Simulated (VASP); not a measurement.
# Ta3Cd in VASP: single point with PBE+U

Aim: the single point of Ta3Cd with PBE+U.

Program: VASP 6.6.1. These are calculated values, not measurements. Logs are shortened: lines on timing, memory, paths and dates and some standing lists are left out, and cuts for length are marked.

## 1. The cell of the first run

The typed cell holds 8 atoms: a = 4.931 Å, b = 4.931 Å, c = 8.739 Å, α = 90.00°, β = 90.00°, γ = 120.00°.

## 2. Single point, PBE+U

Contents of INCAR:

```
ALGO = Normal
EDIFF = 1E-6
ENCUT = 500
GGA = PE
GGA_COMPAT = F
ISIF = 2
ISMEAR = -1
LASPH = T
LCHARG = F
LDAU = T
LDAUJ = 0 0
LDAUL = -1 2
LDAUPRINT = 1
LDAUTYPE = 2
LDAUU = 0 5
LMAXMIX = 4
LREAL = F
LWAVE = F
NBANDS = 55
NELM = 200
PREC = Accurate
SIGMA = 0.1
```

Contents of KPOINTS:

```
k-points
0
Gamma
  4 4 2
```

Contents of POSCAR:

```
Ta3Cd
1.0
    4.9313360000      0.0000000000      0.0000000000
   -2.4656680000      4.2706650000      0.0000000000
    0.0000000000      0.0000000000      8.7393630000
Cd Ta
2 6
Direct
    0.3333000000      0.6667000000      0.2500000000
    0.6666000000      0.3333000000      0.7500000000
    0.0000000000      0.0000000000      0.2500000000
    0.0000000000      0.0000000000      0.7500000000
    0.3333000000      0.6667000000      0.5830000000
    0.6666000000      0.3333000000      0.0830000000
    0.3333000000      0.6667000000      0.9170000000
    0.6667000000      0.3334000000      0.4170000000
```

Potentials or basis: VASP PAW PBE potentials, release 64 (Cd, Ta_pv).

Launch:

```
> cat potpaw_PBE.64/Cd/POTCAR potpaw_PBE.64/Ta_pv/POTCAR > POTCAR
> mpirun -np 1 vasp_std > vasp.out
```

OUTCAR:

```text
EDIFF = 1E-6
   ENCUT = 500
   GGA = PE
   ISIF = 2
   ISMEAR = -1
   LASPH = T
   LREAL = F
   NELM = 200
   PREC = Accurate

 ion  position               nearest neighbor table
   1  0.333  0.667  0.250-   3 2.85   3 2.85   3 2.85   7 2.91   5 2.91   8 3.20   6 3.20   8 3.20
                             6 3.20   6 3.20   8 3.20
   2  0.667  0.333  0.750-   4 2.85   4 2.85   4 2.85   6 2.91   8 2.91   7 3.20   5 3.20   7 3.20
                             5 3.20   5 3.20   7 3.20
   3  0.000  0.000  0.250-   1 2.85   1 2.85   1 2.85   6 3.20   8 3.20   6 3.20   8 3.20   8 3.20
                             6 3.20
   4  0.000  0.000  0.750-   2 2.85   2 2.85   2 2.85   7 3.20   5 3.20   5 3.20   7 3.20   5 3.20
                             7 3.20
   5  0.333  0.667  0.583-   1 2.91   7 2.92   8 3.20   8 3.20   8 3.20   4 3.20   2 3.20   4 3.20
                             2 3.20   2 3.20   4 3.20
   6  0.667  0.333  0.083-   2 2.91   8 2.92   7 3.20   7 3.20   7 3.20   3 3.20   1 3.20   3 3.20
                             1 3.20   1 3.20   3 3.20
   7  0.333  0.667  0.917-   1 2.91   5 2.92   6 3.20   6 3.20   6 3.20   4 3.20   2 3.20   4 3.20
                             2 3.20   2 3.20   4 3.20
   8  0.667  0.333  0.417-   2 2.91   6 2.92   5 3.20   5 3.20   5 3.20   1 3.20   3 3.20   1 3.20
                             3 3.20   3 3.20   1 3.20

  LATTYP: Found a hexagonal cell.
 ALAT       =     4.9313360000
 C/A-ratio  =     1.7722100056

  Lattice vectors:

 A1 = (   4.9313360000,   0.0000000000,   0.0000000000)
 A2 = (  -2.4656680000,   4.2706650000,   0.0000000000)
 A3 = (   0.0000000000,   0.0000000000,   8.7393630000)

Analysis of symmetry for initial positions (statically):
=====================================================================
 Subroutine PRICEL returns:
 Original cell was already a primitive cell.

 Routine SETGRP: Setting up the symmetry group for a
 hexagonal supercell.

 Subroutine GETGRP returns: Found  1 space group operations
 (whereof  1 operations were pure point group operations)
 out of a pool of 24 trial point group operations.

The static configuration has the point symmetry C_1 .

Analysis of symmetry for dynamics (positions and initial velocities):
=====================================================================
 Subroutine PRICEL returns:
 Original cell was already a primitive cell.

 Routine SETGRP: Setting up the symmetry group for a
 hexagonal supercell.

 Subroutine GETGRP returns: Found  1 space group operations
 (whereof  1 operations were pure point group operations)
 out of a pool of 24 trial point group operations.

The dynamic configuration has the point symmetry C_1 .

 Subroutine INISYM returns: Found  1 space group operations
 (whereof  1 operations are pure point group operations),
 and found     1 'primitive' translations

----------------------------------------------------------------------------------------

                                     Primitive cell

  volume of cell :     184.0517

  direct lattice vectors                    reciprocal lattice vectors
     4.931336000  0.000000000  0.000000000     0.202784803  0.117077785  0.000000000
    -2.465668000  4.270665000  0.000000000     0.000000000  0.234155571  0.000000000
     0.000000000  0.000000000  8.739363000     0.000000000  0.000000000  0.114424816

  length of vectors
     4.931336000  4.931338381  8.739363000     0.234155684  0.234155571  0.114424816

  position of ions in fractional coordinates (direct lattice)
     0.333300000  0.666700000  0.250000000
[... 67 lines left out ...]
   k-points           NKPTS =     20   k-points in BZ     NKDIM =     20   number of bands    NBANDS=     55
   number of dos      NEDOS =    301   number of ions     NIONS =      8
   total plane-waves  NPLWV =  82944
   dimension x,y,z NGX =    36 NGY =   36 NGZ =   64
   dimension x,y,z NGXF=    72 NGYF=   72 NGZF=  128
   ions per type =               2   6
   NGX,Y,Z   is equivalent  to a cutoff of  12.14, 12.14, 12.17 a.u.
   NGXF,Y,Z  is equivalent  to a cutoff of  24.27, 24.27, 24.35 a.u.
 SYSTEM =  unknown system
   PREC   = accura    normal or accurate (medium, high low for compatibility)
   ISTART =      0    job   : 0-new  1-cont  2-samecut
   ICHARG =      2    charge: 1-file 2-atom 10-const
   ISPIN  =      1    spin polarized calculation?
   LNONCOLLINEAR =      F non collinear calculations
   LSORBIT =      F    spin-orbit coupling
   LASPH  =      T    aspherical Exc in radial PAW
   ENCUT  =  500.0 eV  36.75 Ry    6.06 a.u.   8.99  8.99 15.93*2*pi/ulx,y,z
   NELM   =    200;   NELMIN=  2; NELMDL= -5     # of ELM steps
   EDIFF  = 0.1E-05   stopping-criterion for ELM
   LREAL  =      F    real-space projection
   EDIFFG = 0.1E-04   stopping-criterion for IOM
   NSW    =      0    number of steps for IOM
   IBRION =     -1    ionic relax: 0-MD 1-quasi-New 2-CG
   NFREE  =      0    steps in history (QN), initial steepest desc. (CG)
   ISIF   =      2    stress and relaxation
   ISYM   =      2    0-nonsym 1-usesym 2-fastsym
   POTIM  = 0.5000    time-step for ionic-motion
   TEBEG  =    0.0;   TEEND  =   0.0 temperature during run
   PSTRESS=    0.0 pullay stress
   NELECT =      90.0000    total number of electrons
   NUPDOWN=      -1.0000    fix difference up-down
   EMIN   =  10.00;   EMAX   =-10.00  energy-range for DOS
   EFERMI =   0.00;   METHOD = LEGACY
   ISMEAR =    -1;   SIGMA  =   0.10  broadening in eV -4-tet -1-fermi 0-gaus
   EFERMI_NEDOS =   21; number of points for ismear=-14 and -15
   IALGO  =     38    algorithm
   IMIX   =      4    mixing-type and parameters
     AMIX     =   0.40;   BMIX     =  1.00
     AMIX_MAG =   1.60;   BMIX_MAG =  1.00
  volume/ion in A,a.u.               =      23.01       155.26
  Fermi-wavevector in a.u.,A,eV,Ry     =   1.289760  2.437294 22.633045  1.663482
  Thomas-Fermi vector in A             =   2.421633
   LORBIT       =      0    0 simple, 1 ext, 2 COOP (PROOUT), +10 PAW based schemes
 LDA+U is selected, type is set to LDAUTYPE =  2
   angular momentum for each species LDAUL =    -1    2
   U (eV)           for each species LDAUU =   0.0  5.0
   J (eV)           for each species LDAUJ =   0.0  0.0
   GGA     = PE    functional components
   LHFCALC =     F    Hartree Fock is set to
   AEXX    =    0.0000 exact exchange contribution
   IVDW    =     0    specifies the selected vdW correction
   LEPSILON=     F    determine dielectric tensor
   LRPA    =     F    only Hartree local field effects (RPA)
 non-spin polarized calculation
  energy-cutoff  :      500.00
  volume of cell :      184.05
 maximum number of plane-waves:      4693
   NGX = 17   NGY = 17   NGZ = 31

atom =   3  type =  2  l = 2

 onsite density matrix

spin component  1
[... 182 lines left out ...]
  o =  0.1091  v = -0.0230 -0.7172  0.0001  0.0237  0.6961  0.0000  0.0000  0.0000  0.0000  0.0000      0.0000  0.0000  0.0000  0.0000  0.0000  0.0000  0.0000  0.0000  0.0000  0.0000
  o =  0.1091  v =  0.0000  0.0000  0.0000  0.0000  0.0000 -0.0230 -0.7172  0.0001  0.0237  0.6961      0.0000  0.0000  0.0000  0.0000  0.0000  0.0000  0.0000  0.0000  0.0000  0.0000
  o =  0.1091  v = -0.6961  0.0237 -0.0001  0.7172 -0.0230  0.0000  0.0000  0.0000  0.0000  0.0000      0.0000  0.0000  0.0000  0.0000  0.0000  0.0000  0.0000  0.0000  0.0000  0.0000
  o =  0.1091  v =  0.0000  0.0000  0.0000  0.0000  0.0000 -0.6961  0.0237 -0.0001  0.7172 -0.0230      0.0000  0.0000  0.0000  0.0000  0.0000  0.0000  0.0000  0.0000  0.0000  0.0000
  o =  0.2161  v =  0.0000  0.0000  0.0000  0.0000  0.0000  0.0002  0.0002 -1.0000  0.0000  0.0003      0.0000  0.0000  0.0000  0.0000  0.0000  0.0000  0.0000  0.0000  0.0000  0.0000
  o =  0.2161  v =  0.0002  0.0002 -1.0000  0.0000  0.0003  0.0000  0.0000  0.0000  0.0000  0.0000      0.0000  0.0000  0.0000  0.0000  0.0000  0.0000  0.0000  0.0000  0.0000  0.0000
  o =  0.2794  v =  0.0000  0.0000  0.0000  0.0000  0.0000 -0.6825  0.2152 -0.0000 -0.6624  0.2217      0.0000  0.0000  0.0000  0.0000  0.0000  0.0000  0.0000  0.0000  0.0000  0.0000
  o =  0.2794  v = -0.6825  0.2152 -0.0000 -0.6624  0.2217  0.0000  0.0000  0.0000  0.0000  0.0000      0.0000  0.0000  0.0000  0.0000  0.0000  0.0000  0.0000  0.0000  0.0000  0.0000
  o =  0.2795  v =  0.0000  0.0000  0.0000  0.0000  0.0000  0.2217  0.6624  0.0004  0.2152  0.6825      0.0000  0.0000  0.0000  0.0000  0.0000  0.0000  0.0000  0.0000  0.0000  0.0000
  o =  0.2795  v =  0.2217  0.6624  0.0004  0.2152  0.6825  0.0000  0.0000  0.0000  0.0000  0.0000      0.0000  0.0000  0.0000  0.0000  0.0000  0.0000  0.0000  0.0000  0.0000  0.0000

 number of electron      89.9999979 magnetization

 Free energy of the ion-electron system (eV)
  ---------------------------------------------------
  ext. energy  EPLUGINS =         0.00000000
  ---------------------------------------------------
  free energy    TOTEN  =       -41.50935181 eV

  energy without entropy =      -41.22137275  energy(sigma->0) =      -41.36536228

 E-fermi :   3.8721     XC(G=0): -11.2657

 val. band max:        3.8711493382   @ k =   0.5000   0.2500   0.0000
 cond. band min:       3.8929781060   @ k =   0.0000   0.2500   0.0000
 fundamental gap:      0.0218287678
 Fermi energy:         3.8720820212

 k-point     1 :       0.0000    0.0000    0.0000
  band No.  band energies     occupation
      1     -32.2444      2.00000
      2     -32.2407      2.00000
      3     -32.1175      2.00000
      4     -32.1174      2.00000
      5     -32.1150      2.00000
      6     -32.1150      2.00000
[... 1149 lines left out ...]
     54       6.3675      0.00000
     55       6.6931      0.00000

------------------------ aborting loop because EDIFF is reached ----------------------------------------

  FORCE on cell =-STRESS in cart. coord.  units (eV):
  Direction    XX          YY          ZZ          XY          YZ          ZX
  --------------------------------------------------------------------------------------
  -------------------------------------------------------------------------------------
  Total      -12.9643117    -12.9664638    -14.6568555      0.0009136     -0.0005302     -0.0003022
  in kB     -112.8548343   -112.8735686   -127.5884933      0.0079528     -0.0046152     -0.0026306
  external PRESSURE =    -117.7722988 kB  Pullay stress =       0.0000000 kB

 VOLUME and BASIS-vectors are now :
 -----------------------------------------------------------------------------
  energy-cutoff  :      500.00
  volume of cell :      184.05
      direct lattice vectors                 reciprocal lattice vectors
     4.931336000  0.000000000  0.000000000     0.202784803  0.117077785  0.000000000
    -2.465668000  4.270665000  0.000000000     0.000000000  0.234155571  0.000000000
     0.000000000  0.000000000  8.739363000     0.000000000  0.000000000  0.114424816

 POSITION                                       TOTAL-FORCE (eV/Angst)
 -----------------------------------------------------------------------------------
     -0.00025      2.84725      2.18484         0.001898     -0.001074      0.000072
      2.46542      1.42341      6.55452         0.001417      0.001669      0.000000
      0.00000      0.00000      2.18484        -0.001786      0.001038      0.000058
      0.00000      0.00000      6.55452        -0.001815     -0.000668     -0.000062
     -0.00025      2.84725      5.09505         0.000656     -0.000211     -0.011739
      2.46542      1.42341      0.72537         0.000327      0.001190     -0.011654
     -0.00025      2.84725      8.01400         0.000102     -0.001178      0.011623
      2.46567      1.42384      3.64431        -0.000799     -0.000767      0.011701
 -----------------------------------------------------------------------------------
    total drift:                               -0.000003      0.000016     -0.000165

  FREE ENERGIE OF THE ION-ELECTRON SYSTEM (eV)
  ---------------------------------------------------
  free  energy   TOTEN  =       -41.5093518104 eV

  energy  without entropy=      -41.2213727452  energy(sigma->0) =      -41.36536228
```

Wall time 4 min (1 thread of Intel Xeon (Emerald Rapids), shared host); peak memory 0.37 GiB.

What came out:

```yaml
Free_energy: -41.5094 eV
Pressure: -11.8 GPa
Largest_force: 0.012 eV/Å
Band_gap_on_the_k_mesh: zero (bands 45 and 46 overlap by 0.87 eV)
```

Forces on the atoms (eV/Å):
```
Cd   0.002 -0.001  0.000
Cd   0.001  0.002  0.000
Ta  -0.002  0.001  0.000
Ta  -0.002 -0.001  0.000
Ta   0.001  0.000 -0.012
Ta   0.000  0.001 -0.012
Ta   0.000 -0.001  0.012
Ta  -0.001 -0.001  0.012
```

Eigenvalues of the final occupation matrices:
| site | spin | trace | eigenvalues |
| --- | --- | --- | --- |
| site 3 d | 1 | 0.96 | 0.11 0.21 0.21 0.22 0.22 |
| site 3 d | 2 | 0.96 | 0.11 0.21 0.21 0.22 0.22 |
| site 4 d | 1 | 0.96 | 0.11 0.21 0.21 0.22 0.22 |
| site 4 d | 2 | 0.96 | 0.11 0.21 0.21 0.22 0.22 |
| site 5 d | 1 | 0.99 | 0.11 0.11 0.22 0.28 0.28 |
| site 5 d | 2 | 0.99 | 0.11 0.11 0.22 0.28 0.28 |
| site 6 d | 1 | 0.99 | 0.11 0.11 0.22 0.28 0.28 |
| site 6 d | 2 | 0.99 | 0.11 0.11 0.22 0.28 0.28 |
| site 7 d | 1 | 0.99 | 0.11 0.11 0.22 0.28 0.28 |
| site 7 d | 2 | 0.99 | 0.11 0.11 0.22 0.28 0.28 |
| site 8 d | 1 | 0.99 | 0.11 0.11 0.22 0.28 0.28 |
| site 8 d | 2 | 0.99 | 0.11 0.11 0.22 0.28 0.28 |

Caveat: the k points lie up to 0.37 Å⁻¹ apart, too coarse for converged energies and pressures of a metal; spin-orbit coupling is left out, which moves the levels of the heavy elements; U without spin polarisation on a metal has little footing; the U is typed as a test and isn't derived for this compound.

The gap in the log of VASP goes by the Fermi energy; the results here count the filled bands.